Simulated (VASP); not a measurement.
# SnO2 in VASP: a series of runs

SnO2 is run at these levels: PBE; tasks: single point.

Everything below comes from runs of VASP 6.6.1. Logs are shortened: lines on timing, memory, paths and dates and some standing lists are left out, and cuts for length are marked.

## (1) The cell of the first run

The typed cell holds 6 atoms: a = 4.828 Å, b = 4.828 Å, c = 3.238 Å, α = 90.00°, β = 90.00°, γ = 90.00°.

## (2) Single point, PBE (atoms displaced along several vibrational modes)

Input file INCAR:

```
SYSTEM = SnO2
PREC = Accurate
ENCUT = 520
EDIFF = 1E-6
ISMEAR = 0
SIGMA = 0.05
LREAL = .FALSE.
LASPH = .TRUE.
NELM = 80
ALGO = Normal
ISIF = 2
LWAVE = .FALSE.
LCHARG = .FALSE.
GGA = PE
NBANDS = 35
```

Input file KPOINTS:

```
regular mesh
0
G
  6 6 8
  0 0 0
```

Input file POSCAR:

```
SnO2
1.0
    4.8277932898      0.0000000000      0.0000000000
    0.0000000000      4.8278069739      0.0000000000
    0.0000000000      0.0000000000      3.2379014683
Sn O
2 4
Direct
    0.4940854925      0.4923786679      0.5000000000
    0.0059244324     -0.0076290438      0.0000000000
    0.2460333887      0.3718415469      0.0000000000
    0.7932513738      0.1847361180      0.5000000000
    0.2539297908      0.8718108409      0.5000000000
    0.7067118058      0.6847668240      0.0000000000
```

Potentials or basis: VASP PAW PBE potentials, release 64 (Sn_d, O).

Run with:

```console
$ cat potpaw_PBE.64/Sn_d/POTCAR potpaw_PBE.64/O/POTCAR > POTCAR
$ mpirun -np 1 vasp_std > vasp.out
```

OUTCAR:

```text
SYSTEM = SnO2
   PREC = Accurate
   ENCUT = 520
   EDIFF = 1E-6
   ISMEAR = 0
   LREAL = .FALSE.
   LASPH = .TRUE.
   NELM = 80
   ISIF = 2
   GGA = PE

 ion  position               nearest neighbor table
   1  0.494  0.492  0.500-   4 2.07   3 2.10   3 2.10   6 2.13   6 2.13   5 2.17   2 3.74   2 3.74
                             2 3.74   2 3.74
   2  0.006  0.992  0.000-   6 2.07   5 2.10   5 2.10   4 2.13   4 2.13   3 2.17   1 3.74   1 3.74
                             1 3.74   1 3.74
   3  0.246  0.372  0.000-   1 2.10   1 2.10   2 2.17
   4  0.793  0.185  0.500-   1 2.07   2 2.13   2 2.13
   5  0.254  0.872  0.500-   2 2.10   2 2.10   1 2.17
   6  0.707  0.685  0.000-   2 2.07   1 2.13   1 2.13

  LATTYP: Found a simple tetragonal cell.
 ALAT       =     4.8277932898
 C/A-ratio  =     0.6706793920

  Lattice vectors:

 A1 = (   4.8277932898,   0.0000000000,   0.0000000000)
 A2 = (   0.0000000000,   4.8278069739,   0.0000000000)
 A3 = (   0.0000000000,   0.0000000000,   3.2379014683)

Analysis of symmetry for initial positions (statically):
=====================================================================
 Subroutine PRICEL returns:
 Original cell was already a primitive cell.

 Routine SETGRP: Setting up the symmetry group for a
 simple tetragonal supercell.

 Subroutine GETGRP returns: Found  2 space group operations
 (whereof  2 operations were pure point group operations)
 out of a pool of 16 trial point group operations.

The static configuration has the point symmetry C_1h.

Analysis of symmetry for dynamics (positions and initial velocities):
=====================================================================
 Subroutine PRICEL returns:
 Original cell was already a primitive cell.

 Routine SETGRP: Setting up the symmetry group for a
 simple tetragonal supercell.

 Subroutine GETGRP returns: Found  2 space group operations
 (whereof  2 operations were pure point group operations)
 out of a pool of 16 trial point group operations.

The dynamic configuration has the point symmetry C_1h.

 Subroutine INISYM returns: Found  2 space group operations
 (whereof  2 operations are pure point group operations),
 and found     1 'primitive' translations

----------------------------------------------------------------------------------------

                                     Primitive cell

  volume of cell :      75.4679

  direct lattice vectors                    reciprocal lattice vectors
[... 99 lines left out ...]
   IBRION =     -1    ionic relax: 0-MD 1-quasi-New 2-CG
   NFREE  =      0    steps in history (QN), initial steepest desc. (CG)
   ISIF   =      2    stress and relaxation
   ISYM   =      2    0-nonsym 1-usesym 2-fastsym
   POTIM  = 0.5000    time-step for ionic-motion
   TEBEG  =    0.0;   TEEND  =   0.0 temperature during run
   PSTRESS=    0.0 pullay stress
   NELECT =      52.0000    total number of electrons
   NUPDOWN=      -1.0000    fix difference up-down
   EMIN   =  10.00;   EMAX   =-10.00  energy-range for DOS
   EFERMI =   0.00;   METHOD = LEGACY
   ISMEAR =     0;   SIGMA  =   0.05  broadening in eV -4-tet -1-fermi 0-gaus
   EFERMI_NEDOS =   21; number of points for ismear=-14 and -15
   IALGO  =     38    algorithm
   IMIX   =      4    mixing-type and parameters
     AMIX     =   0.40;   BMIX     =  1.00
     AMIX_MAG =   1.60;   BMIX_MAG =  1.00
  volume/ion in A,a.u.               =      12.58        84.88
  Fermi-wavevector in a.u.,A,eV,Ry     =   1.445956  2.732461 28.446926  2.090790
  Thomas-Fermi vector in A             =   2.564080
   LORBIT       =      0    0 simple, 1 ext, 2 COOP (PROOUT), +10 PAW based schemes
   GGA     = PE    functional components
   LHFCALC =     F    Hartree Fock is set to
   AEXX    =    0.0000 exact exchange contribution
   IVDW    =     0    specifies the selected vdW correction
   LEPSILON=     F    determine dielectric tensor
   LRPA    =     F    only Hartree local field effects (RPA)
 non-spin polarized calculation
 Gauss-broadening in eV      SIGMA  =   0.05
  energy-cutoff  :      520.00
  volume of cell :       75.47
 maximum number of plane-waves:      2068
   NGX = 17   NGY = 17   NGZ = 13

 number of electron      51.9999980 magnetization

 Free energy of the ion-electron system (eV)
  ---------------------------------------------------
  ext. energy  EPLUGINS =         0.00000000
  ---------------------------------------------------
  free energy    TOTEN  =       -36.99786380 eV

  energy without entropy =      -36.99786380  energy(sigma->0) =      -36.99786380

 E-fermi :   5.5397     XC(G=0): -11.0220

 val. band max:        5.3344411293   @ k =   0.1667   0.0000   0.0000
 cond. band min:       6.2893025249   @ k =   0.0000   0.0000   0.0000
 fundamental gap:      0.9548613956
 Fermi energy:         5.5397210415

 k-point     1 :       0.0000    0.0000    0.0000
  band No.  band energies     occupation
      1     -15.4069      2.00000
      2     -14.8306      2.00000
      3     -14.6768      2.00000
      4     -14.6283      2.00000
      5     -14.6204      2.00000
      6     -14.5844      2.00000
[... 901 lines left out ...]
     34      17.5053      0.00000
     35      18.2534      0.00000

 [... further k-points ...]

------------------------ aborting loop because EDIFF is reached ----------------------------------------

  FORCE on cell =-STRESS in cart. coord.  units (eV):
  Direction    XX          YY          ZZ          XY          YZ          ZX
  --------------------------------------------------------------------------------------
  -------------------------------------------------------------------------------------
  Total       -1.4746072     -1.1005382     -0.9156192     -0.0000059      0.0000000      0.0000000
  in kB      -31.3057960    -23.3643389    -19.4385240     -0.0001245      0.0000000      0.0000000
  external PRESSURE =     -24.7028863 kB  Pullay stress =       0.0000000 kB

 VOLUME and BASIS-vectors are now :
 -----------------------------------------------------------------------------
  energy-cutoff  :      520.00
  volume of cell :       75.47
      direct lattice vectors                 reciprocal lattice vectors
     4.827793290  0.000000000  0.000000000     0.207133972  0.000000000  0.000000000
     0.000000000  4.827806974  0.000000000     0.000000000  0.207133385  0.000000000
     0.000000000  0.000000000  3.237901468     0.000000000  0.000000000  0.308842011

 POSITION                                       TOTAL-FORCE (eV/Angst)
 -----------------------------------------------------------------------------------
      2.38534      2.37711      1.61895         0.158344      0.720598      0.000000
      0.02860      4.79098      0.00000        -0.159678      0.721596      0.000000
      1.18780      1.79518      0.00000         0.635754     -0.433922      0.000000
      3.82965      0.89187      1.61895         0.044873     -0.287383      0.000000
      1.22592      4.20893      1.61895        -0.634994     -0.432968      0.000000
      3.41186      3.30592      0.00000        -0.044300     -0.287921      0.000000
 -----------------------------------------------------------------------------------
    total drift:                                0.000032      0.000651      0.000002

  FREE ENERGIE OF THE ION-ELECTRON SYSTEM (eV)
  ---------------------------------------------------
  free  energy   TOTEN  =       -36.9978637950 eV

  energy  without entropy=      -36.9978637950  energy(sigma->0) =      -36.99786380
```

It took 5.6 min on 1 thread of Intel Xeon 8259CL, shared host; peak memory 0.32 GiB.

Results:

| Item | Value |
| --- | --- |
| Free energy | -36.9979 eV |
| Pressure | -2.5 GPa |
| Largest force | 0.770 eV/Å |
| Band gap on the k mesh | 0.95 eV (least direct gap 0.97 eV) |

Forces on the atoms (eV/Å):
```
Sn   0.158  0.721  0.000
Sn  -0.160  0.722  0.000
O    0.636 -0.434  0.000
O    0.045 -0.287  0.000
O   -0.635 -0.433  0.000
O   -0.044 -0.288  0.000
```

Caveat: the cell differs from its parent crystal (atoms displaced along several vibrational modes); spin-orbit coupling is left out, which moves the levels of the heavy elements. A k mesh can miss the band edges.

## (3) Single point, PBE (atoms displaced along several vibrational modes)

Input file INCAR:

```
PREC     = Accurate       # precision mode
ENCUT    = 520            # plane-wave cutoff, eV
EDIFF    = 1E-6           # SCF threshold, eV
ISMEAR   = 0              # smearing method
SIGMA    = 0.05           # smearing width, eV
LREAL    = False          # projectors in reciprocal space
LASPH    = True           # aspherical terms in the spheres
NELM     = 60             # most SCF steps
ALGO     = Normal         # electronic algorithm
ISIF     = 2              # what is computed and relaxed
LWAVE    = False          # write WAVECAR
LCHARG   = False          # write CHGCAR
GGA      = PE             # functional
NBANDS   = 35             # bands
```

Input file KPOINTS:

```
Automatic mesh
0
Gamma
  6 6 8
```

Input file POSCAR:

```
SnO2
1.0
    4.8277932898      0.0000000000      0.0000000000
    0.0000000000      4.8278069739      0.0000000000
    0.0000000000      0.0000000000      3.2379014683
Sn O
2 4
Direct
    0.4940854925      0.4923786679      0.5000000000
    0.0059244324     -0.0076290438      0.0000000000
    0.2952489219      0.3226321779      0.0000000000
    0.8424669070      0.2339454870      0.5000000000
    0.2047142576      0.8226014719      0.5000000000
    0.6574962725      0.7339761930      0.0000000000
```

Potentials or basis: VASP PAW PBE potentials, release 64 (Sn_d, O).

Run with:

```console
$ cat potpaw_PBE.64/Sn_d/POTCAR potpaw_PBE.64/O/POTCAR > POTCAR
$ mpirun -np 1 vasp_std > vasp.out
```

OUTCAR:

```text
PREC = Accurate
   ENCUT = 520
   EDIFF = 1E-6
   ISMEAR = 0
   LREAL = False
   LASPH = True
   NELM = 60
   ISIF = 2
   GGA = PE

 ion  position               nearest neighbor table
   1  0.494  0.492  0.500-   3 2.05   3 2.05   4 2.09   5 2.12   6 2.15   6 2.15   2 3.74   2 3.74
                             2 3.74   2 3.74
   2  0.006  0.992  0.000-   5 2.05   5 2.05   6 2.09   3 2.12   4 2.15   4 2.15   1 3.74   1 3.74
                             1 3.74   1 3.74
   3  0.295  0.323  0.000-   1 2.05   1 2.05   2 2.12
   4  0.842  0.234  0.500-   1 2.09   2 2.15   2 2.15
   5  0.205  0.823  0.500-   2 2.05   2 2.05   1 2.12
   6  0.657  0.734  0.000-   2 2.09   1 2.15   1 2.15

  LATTYP: Found a simple tetragonal cell.
 ALAT       =     4.8277932898
 C/A-ratio  =     0.6706793920

  Lattice vectors:

 A1 = (   4.8277932898,   0.0000000000,   0.0000000000)
 A2 = (   0.0000000000,   4.8278069739,   0.0000000000)
 A3 = (   0.0000000000,   0.0000000000,   3.2379014683)

Analysis of symmetry for initial positions (statically):
=====================================================================
 Subroutine PRICEL returns:
 Original cell was already a primitive cell.

[... 181 lines left out ...]
 fundamental gap:      0.8231764324
 Fermi energy:         5.7606399470

 k-point     1 :       0.0000    0.0000    0.0000
  band No.  band energies     occupation
      1     -15.4545      2.00000
      2     -14.8502      2.00000
      3     -14.6501      2.00000
      4     -14.6164      2.00000
      5     -14.6161      2.00000
      6     -14.5678      2.00000
[... 901 lines left out ...]
     34      17.4507      0.00000
     35      17.8565      0.00000

 [... further k-points ...]

------------------------ aborting loop because EDIFF is reached ----------------------------------------

  FORCE on cell =-STRESS in cart. coord.  units (eV):
  Direction    XX          YY          ZZ          XY          YZ          ZX
  --------------------------------------------------------------------------------------
  -------------------------------------------------------------------------------------
  Total        0.2277142     -0.8763460      0.7581524     -0.0002735      0.0000000      0.0000000
  in kB        4.8343539    -18.6047558     16.0955153     -0.0058069      0.0000000      0.0000000
  external PRESSURE =       0.7750378 kB  Pullay stress =       0.0000000 kB

 VOLUME and BASIS-vectors are now :
 -----------------------------------------------------------------------------
  energy-cutoff  :      520.00
  volume of cell :       75.47
      direct lattice vectors                 reciprocal lattice vectors
     4.827793290  0.000000000  0.000000000     0.207133972  0.000000000  0.000000000
     0.000000000  4.827806974  0.000000000     0.000000000  0.207133385  0.000000000
     0.000000000  0.000000000  3.237901468     0.000000000  0.000000000  0.308842011

 POSITION                                       TOTAL-FORCE (eV/Angst)
 -----------------------------------------------------------------------------------
      2.38534      2.37711      1.61895         0.727596      0.791128      0.000000
      0.02860      4.79098      0.00000        -0.728762      0.791762      0.000000
      1.42540      1.55761      0.00000         0.262788     -0.348252      0.000000
      4.06726      1.12944      1.61895        -0.563770     -0.443210      0.000000
      0.98832      3.97136      1.61895        -0.262343     -0.347821      0.000000
      3.17426      3.54350      0.00000         0.564491     -0.443607      0.000000
 -----------------------------------------------------------------------------------
    total drift:                                0.000002      0.000350      0.000002

  FREE ENERGIE OF THE ION-ELECTRON SYSTEM (eV)
  ---------------------------------------------------
  free  energy   TOTEN  =       -37.0504261524 eV

  energy  without entropy=      -37.0504261524  energy(sigma->0) =      -37.05042615
```

OSZICAR:

```text
N       E                     dE             d eps       ncg     rms          rms(c)
DAV:   1     0.634264124700E+03    0.63426E+03   -0.25641E+04  7769   0.229E+03
DAV:   2     0.574688186018E+02   -0.57680E+03   -0.54420E+03  7648   0.607E+02
DAV:   3    -0.380440417565E+02   -0.95513E+02   -0.93516E+02  7523   0.207E+02
DAV:   4    -0.430502267209E+02   -0.50062E+01   -0.49679E+01  8945   0.512E+01
DAV:   5    -0.431815512766E+02   -0.13132E+00   -0.13118E+00  8600   0.878E+00    0.156E+01
DAV:   6    -0.369848816953E+02    0.61967E+01   -0.17975E+01 11230   0.662E+01    0.601E+00
DAV:   7    -0.370830120166E+02   -0.98130E-01   -0.20339E+00  7748   0.817E+00    0.316E+00
DAV:   8    -0.370573439791E+02    0.25668E-01   -0.19508E-01 10329   0.388E+00    0.762E-01
DAV:   9    -0.370493621621E+02    0.79818E-02   -0.31637E-02 11425   0.268E+00    0.117E-01
DAV:  10    -0.370502015715E+02   -0.83941E-03   -0.44664E-03  7619   0.425E-01    0.928E-02
DAV:  11    -0.370504236284E+02   -0.22206E-03   -0.27267E-04  9821   0.175E-01    0.138E-02
DAV:  12    -0.370504253298E+02   -0.17014E-05   -0.36460E-05  9060   0.506E-02    0.729E-03
DAV:  13    -0.370504264033E+02   -0.10735E-05   -0.64725E-06  7928   0.186E-02    0.261E-03
DAV:  14    -0.370504261524E+02    0.25087E-06   -0.55845E-07  5148   0.973E-03
   1 F= -.37050426E+02 E0= -.37050426E+02  d E =-.656521E-20
```

stdout:

```text
POSCAR found type information on POSCAR SnO
 POSCAR found :  2 types and       6 ions
 scaLAPACK will be used
 LDA part: xc-table for (Slater+PW92), standard interpolation
 POSCAR, INCAR and KPOINTS ok, starting setup
 FFT: planning ... GRIDC
 FFT: planning ... GRID_SOFT
 FFT: planning ... GRID
 WAVECAR not read
 entering main loop
```

Wall time 4.6 min (1 thread of Intel Xeon 8259CL, shared host); peak memory 0.32 GiB.

What came out:

* Free energy: -37.0504 eV
* Pressure: 0.1 GPa
* Largest force: 1.076 eV/Å
* Band gap on the k mesh: 0.82 eV

Forces on the atoms (eV/Å):
```
Sn   0.728  0.791  0.000
Sn  -0.729  0.792  0.000
O    0.263 -0.348  0.000
O   -0.564 -0.443  0.000
O   -0.262 -0.348  0.000
O    0.564 -0.444  0.000
```

Caveat: the cell differs from its parent crystal (atoms displaced along several vibrational modes); spin-orbit coupling is left out, which moves the levels of the heavy elements; forces of over 1 eV/Å act on the atoms, so gaps and moduli don't describe the material at rest.

[end of part 1 of 2]
